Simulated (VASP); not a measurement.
# TiO2 (P3_121) in VASP: single point with LDA

Aim: the single point of TiO2 with LDA.

Everything below comes from runs of VASP 6.6.1. Logs are shortened: lines on timing, memory, paths and dates and some standing lists are left out, and cuts for length are marked.

### 1 The cell of the first run

Symmetry: P3_121, No. 152, trigonal system. Conventional cell: a = 5.291 Å, b = 5.291 Å, c = 6.133 Å, α = 90.00°, β = 90.00°, γ = 120.00°. Within 2.3 Å of Ti (site symmetry 2) lie 4 O at 1.73 to 1.88 Å. Within 2.3 Å of O (site symmetry 1) lie 2 Ti at 1.73 to 1.88 Å.

### 2 Single point, LDA

The input, INCAR:

```
PREC = Accurate
ENCUT = 600
EDIFF = 1E-6
ISMEAR = 0
SIGMA = 0.01
LREAL = F
LASPH = T
NELM = 120
ALGO = Normal
ISIF = 2
LWAVE = F
LCHARG = F
GGA = CA
NBANDS = 46
GGA_COMPAT = F
```

The input, KPOINTS:

```
regular mesh
0
Gamma
  4 4 3
```

The input, POSCAR:

```
TiO2
1.0
    5.2910000000      0.0000000000      0.0000000000
   -2.6455000000      4.5821400000      0.0000000000
    0.0000000000      0.0000000000      6.1330000000
Ti O
3 6
Direct
    0.4530000000      0.0000000000      0.3333333333
    0.0000000000      0.4530000000      0.6666666667
    0.5470000000      0.5470000000      0.0000000000
    0.4080000000      0.3030000000      0.2150000000
    0.6970000000      0.1050000000      0.5483300000
    0.8950000000      0.5920000000      0.8816700000
    0.3030000000      0.4080000000      0.7850000000
    0.1050000000      0.6970000000      0.4516700000
    0.5920000000      0.8950000000      0.1183300000
```

Potentials or basis: VASP PAW LDA potentials, release 64 (Ti_sv, O).

Run with:

```sh
$ cat potpaw_LDA.64/Ti_sv/POTCAR potpaw_LDA.64/O/POTCAR > POTCAR
$ mpirun -np 1 vasp_std > vasp.out
```

OUTCAR:

```text
PREC = Accurate
   ENCUT = 600
   EDIFF = 1E-6
   ISMEAR = 0
   LREAL = F
   LASPH = T
   NELM = 120
   ISIF = 2
   GGA = CA

 ion  position               nearest neighbor table
   1  0.453  0.000  0.333-   5 1.73   9 1.73   4 1.88   8 1.88
   2  0.000  0.453  0.667-   8 1.73   6 1.73   7 1.88   5 1.88
   3  0.547  0.547  0.000-   4 1.73   7 1.73   9 1.88   6 1.88
   4  0.408  0.303  0.215-   3 1.73   1 1.88
   5  0.697  0.105  0.548-   1 1.73   2 1.88
   6  0.895  0.592  0.882-   2 1.73   3 1.88
   7  0.303  0.408  0.785-   3 1.73   2 1.88
   8  0.105  0.697  0.452-   2 1.73   1 1.88
   9  0.592  0.895  0.118-   1 1.73   3 1.88

  LATTYP: Found a hexagonal cell.
 ALAT       =     5.2910000000
 C/A-ratio  =     1.1591381591

  Lattice vectors:

 A1 = (   5.2910000000,   0.0000000000,   0.0000000000)
 A2 = (  -2.6455000000,   4.5821400000,   0.0000000000)
 A3 = (   0.0000000000,   0.0000000000,   6.1330000000)

Analysis of symmetry for initial positions (statically):
=====================================================================
 Subroutine PRICEL returns:
 Original cell was already a primitive cell.

 Routine SETGRP: Setting up the symmetry group for a
 hexagonal supercell.

 Subroutine GETGRP returns: Found  6 space group operations
 (whereof  2 operations were pure point group operations)
 out of a pool of 24 trial point group operations.

The static configuration has the point symmetry C_2 .
 The point group associated with its full space group is D_3 .

Analysis of symmetry for dynamics (positions and initial velocities):
=====================================================================
 Subroutine PRICEL returns:
 Original cell was already a primitive cell.

 Routine SETGRP: Setting up the symmetry group for a
 hexagonal supercell.

 Subroutine GETGRP returns: Found  6 space group operations
 (whereof  2 operations were pure point group operations)
 out of a pool of 24 trial point group operations.

The dynamic configuration has the point symmetry C_2 .
 The point group associated with its full space group is D_3 .

 Subroutine INISYM returns: Found  6 space group operations
 (whereof  2 operations are pure point group operations),
 and found     1 'primitive' translations

----------------------------------------------------------------------------------------

                                     Primitive cell

  volume of cell :     148.6891

  direct lattice vectors                    reciprocal lattice vectors
     5.291000000  0.000000000  0.000000000     0.189000189  0.109119320  0.000000000
    -2.645500000  4.582140000  0.000000000     0.000000000  0.218238640  0.000000000
     0.000000000  0.000000000  6.133000000     0.000000000  0.000000000  0.163052340

  length of vectors
     5.291000000  5.290999644  6.133000000     0.218238625  0.218238640  0.163052340

  position of ions in fractional coordinates (direct lattice)
     0.453000000  0.000000000  0.333333333
     0.000000000  0.453000000  0.666666667
     0.547000000  0.547000000  0.000000000
     0.408000000  0.303000000  0.215000000
     0.697000000  0.105000000  0.548330000
     0.895000000  0.592000000  0.881670000
     0.303000000  0.408000000  0.785000000
     0.105000000  0.697000000  0.451670000
     0.592000000  0.895000000  0.118330000

  ion indices of the primitive-cell ions
   primitive index   ion index
                 1           1
                 2           2
                 3           3
                 4           4
                 5           5
                 6           6
                 7           7
                 8           8
                 9           9

----------------------------------------------------------------------------------------

 KPOINTS: regular mesh

Automatic generation of k-mesh.
 Grid dimensions read from file:
 generate k-points for:    4    4    3

 Generating k-lattice:

  Cartesian coordinates                     Fractional coordinates (reciprocal lattice)
     0.047250047  0.027279830  0.000000000     0.250000000  0.000000000  0.000000000
     0.000000000  0.054559660  0.000000000     0.000000000  0.250000000  0.000000000
     0.000000000  0.000000000  0.054350780     0.000000000  0.000000000  0.333333333

  Length of vectors
     0.054559656  0.054559660  0.054350780

  Shift w.r.t. Gamma in fractional coordinates (k-lattice)
     0.000000000  0.000000000  0.000000000

 Subroutine IBZKPT returns following result:
 ===========================================

 Found      9 irreducible k-points:

 Following reciprocal coordinates:
            Coordinates               Weight
  0.000000  0.000000  0.000000      1.000000
  0.250000  0.000000  0.000000      6.000000
  0.500000  0.000000  0.000000      3.000000
  0.250000  0.250000  0.000000      6.000000
  0.000000  0.000000  0.333333      2.000000
  0.250000  0.000000  0.333333      6.000000
  0.000000  0.250000  0.333333      6.000000
  0.500000  0.000000  0.333333      6.000000
  0.250000  0.250000  0.333333     12.000000
   k-points           NKPTS =      9   k-points in BZ     NKDIM =      9   number of bands    NBANDS=     46
   number of dos      NEDOS =    301   number of ions     NIONS =      9
   total plane-waves  NPLWV =  88200
   dimension x,y,z NGX =    42 NGY =   42 NGZ =   50
   dimension x,y,z NGXF=    84 NGYF=   84 NGZF=  100
   ions per type =               3   6
   NGX,Y,Z   is equivalent  to a cutoff of  13.20, 13.20, 13.55 a.u.
   NGXF,Y,Z  is equivalent  to a cutoff of  26.39, 26.39, 27.11 a.u.
 SYSTEM =  unknown system
   PREC   = accura    normal or accurate (medium, high low for compatibility)
   ISTART =      0    job   : 0-new  1-cont  2-samecut
   ICHARG =      2    charge: 1-file 2-atom 10-const
   ISPIN  =      1    spin polarized calculation?
   LNONCOLLINEAR =      F non collinear calculations
   LSORBIT =      F    spin-orbit coupling
   LASPH  =      T    aspherical Exc in radial PAW
   ENCUT  =  600.0 eV  44.10 Ry    6.64 a.u.  10.57 10.57 12.25*2*pi/ulx,y,z
   NELM   =    120;   NELMIN=  2; NELMDL= -5     # of ELM steps
   EDIFF  = 0.1E-05   stopping-criterion for ELM
   LREAL  =      F    real-space projection
   EDIFFG = 0.1E-04   stopping-criterion for IOM
   NSW    =      0    number of steps for IOM
   IBRION =     -1    ionic relax: 0-MD 1-quasi-New 2-CG
   NFREE  =      0    steps in history (QN), initial steepest desc. (CG)
   ISIF   =      2    stress and relaxation
   ISYM   =      2    0-nonsym 1-usesym 2-fastsym
   POTIM  = 0.5000    time-step for ionic-motion
   TEBEG  =    0.0;   TEEND  =   0.0 temperature during run
   PSTRESS=    0.0 pullay stress
   NELECT =      72.0000    total number of electrons
   NUPDOWN=      -1.0000    fix difference up-down
   EMIN   =  10.00;   EMAX   =-10.00  energy-range for DOS
   EFERMI =   0.00;   METHOD = LEGACY
   ISMEAR =     0;   SIGMA  =   0.01  broadening in eV -4-tet -1-fermi 0-gaus
   EFERMI_NEDOS =   21; number of points for ismear=-14 and -15
   IALGO  =     38    algorithm
   IMIX   =      4    mixing-type and parameters
     AMIX     =   0.40;   BMIX     =  1.00
     AMIX_MAG =   1.60;   BMIX_MAG =  1.00
  volume/ion in A,a.u.               =      16.52       111.49
  Fermi-wavevector in a.u.,A,eV,Ry     =   1.285561  2.429358 22.485895  1.652667
  Thomas-Fermi vector in A             =   2.417688
   LORBIT       =      0    0 simple, 1 ext, 2 COOP (PROOUT), +10 PAW based schemes
   GGA     = CA    functional components
   LHFCALC =     F    Hartree Fock is set to
   AEXX    =    0.0000 exact exchange contribution
   IVDW    =     0    specifies the selected vdW correction
   LEPSILON=     F    determine dielectric tensor
   LRPA    =     F    only Hartree local field effects (RPA)
 non-spin polarized calculation
 Gauss-broadening in eV      SIGMA  =   0.01
  energy-cutoff  :      600.00
  volume of cell :      148.69
 maximum number of plane-waves:      4980
   NGX = 21   NGY = 21   NGZ = 25

 number of electron      71.9999999 magnetization

 Free energy of the ion-electron system (eV)
  ---------------------------------------------------
  ext. energy  EPLUGINS =         0.00000000
  ---------------------------------------------------
  free energy    TOTEN  =       -85.79156825 eV

  energy without entropy =      -85.79156825  energy(sigma->0) =      -85.79156825

 E-fermi :  -0.6289     XC(G=0):  -9.1641

 val. band max:       -0.6957533710   @ k =   0.5000   0.0000   0.0000
 cond. band min:       3.0012350647   @ k =   0.0000   0.0000   0.0000
 fundamental gap:      3.6969884357
 Fermi energy:        -0.6288782688

 k-point     1 :       0.0000    0.0000    0.0000
  band No.  band energies     occupation
      1     -55.1432      2.00000
      2     -55.1249      2.00000
      3     -55.1246      2.00000
      4     -32.0668      2.00000
      5     -32.0666      2.00000
      6     -32.0352      2.00000
[... 38 lines left out ...]
     45       4.8381      0.00000
     46       5.3554      0.00000

 k-point     2 :       0.2500    0.0000    0.0000
  band No.  band energies     occupation
      1     -55.1409      2.00000
      2     -55.1270      2.00000
      3     -55.1248      2.00000
      4     -32.0820      2.00000
      5     -32.0699      2.00000
      6     -32.0350      2.00000
[... 38 lines left out ...]
     45       5.1157      0.00000
     46       5.5734      0.00000

 k-point     3 :       0.5000    0.0000    0.0000
  band No.  band energies     occupation
      1     -55.1371      2.00000
      2     -55.1308      2.00000
      3     -55.1248      2.00000
      4     -32.0917      2.00000
      5     -32.0735      2.00000
      6     -32.0379      2.00000
[... 283 lines left out ...]
     45       5.4409      0.00000
     46       5.5308      0.00000

 k-point     9 :       0.2500    0.2500    0.3333
  band No.  band energies     occupation
      1     -55.1371      2.00000
      2     -55.1308      2.00000
      3     -55.1249      2.00000
      4     -32.0886      2.00000
      5     -32.0672      2.00000
      6     -32.0533      2.00000
[... 38 lines left out ...]
     45       5.2651      0.00000
     46       5.6040      0.00000

------------------------ aborting loop because EDIFF is reached ----------------------------------------

  FORCE on cell =-STRESS in cart. coord.  units (eV):
  Direction    XX          YY          ZZ          XY          YZ          ZX
  --------------------------------------------------------------------------------------
  -------------------------------------------------------------------------------------
  Total       -0.8134457     -0.8134456      3.6431174      0.0000000     -0.0000000      0.0000000
  in kB       -8.7651646     -8.7651630     39.2558753      0.0000000     -0.0000000      0.0000000
  external PRESSURE =       7.2418492 kB  Pullay stress =       0.0000000 kB

 VOLUME and BASIS-vectors are now :
 -----------------------------------------------------------------------------
  energy-cutoff  :      600.00
  volume of cell :      148.69
      direct lattice vectors                 reciprocal lattice vectors
     5.291000000  0.000000000  0.000000000     0.189000189  0.109119320  0.000000000
    -2.645500000  4.582140000  0.000000000     0.000000000  0.218238640  0.000000000
     0.000000000  0.000000000  6.133000000     0.000000000  0.000000000  0.163052340

 POSITION                                       TOTAL-FORCE (eV/Angst)
 -----------------------------------------------------------------------------------
      2.39682      0.00000      2.04433        -2.176341      0.000000     -0.000000
     -1.19841      2.07571      4.08867         1.088170     -1.884766     -0.000000
      1.44709      2.50643      0.00000         1.088170      1.884766     -0.000000
      1.35714      1.38839      1.31860         0.531943     -1.325459      1.273582
      3.41005      0.48112      3.36291         0.881910      1.123405      1.273582
      3.16931      2.71263      5.40728        -1.413853      0.202054      1.273582
      0.52381      1.86951      4.81440        -1.413853     -0.202054     -1.273582
     -1.28836      3.19375      2.77009         0.531943      1.325459     -1.273582
      0.76455      4.10102      0.72572         0.881910     -1.123405     -1.273582
 -----------------------------------------------------------------------------------
    total drift:                               -0.007742     -0.013384     -0.000000

  FREE ENERGIE OF THE ION-ELECTRON SYSTEM (eV)
  ---------------------------------------------------
  free  energy   TOTEN  =       -85.7915682478 eV

  energy  without entropy=      -85.7915682478  energy(sigma->0) =      -85.79156825
```

Wall time 1.8 min (1 thread of Intel Xeon 8481C, shared host); peak memory 0.25 GiB.

What came out:

```
Free energy            : -85.7916 eV
Pressure               : 0.7 GPa
Largest force          : 2.176 eV/Å
Band gap on the k mesh : 3.70 eV (least direct gap 3.86 eV)
```

Forces on the atoms (eV/Å):
```
Ti  -2.176  0.000  0.000
Ti   1.088 -1.885  0.000
Ti   1.088  1.885  0.000
O    0.532 -1.325  1.274
O    0.882  1.123  1.274
O   -1.414  0.202  1.274
O   -1.414 -0.202 -1.274
O    0.532  1.325 -1.274
O    0.882 -1.123 -1.274
```

Stress tensor (GPa, compression positive):
```
-0.88  0.00  0.00
 0.00 -0.88  0.00
 0.00  0.00  3.93
```

Caveat: forces of over 1 eV/Å act on the atoms, so gaps and moduli don't describe the material at rest.
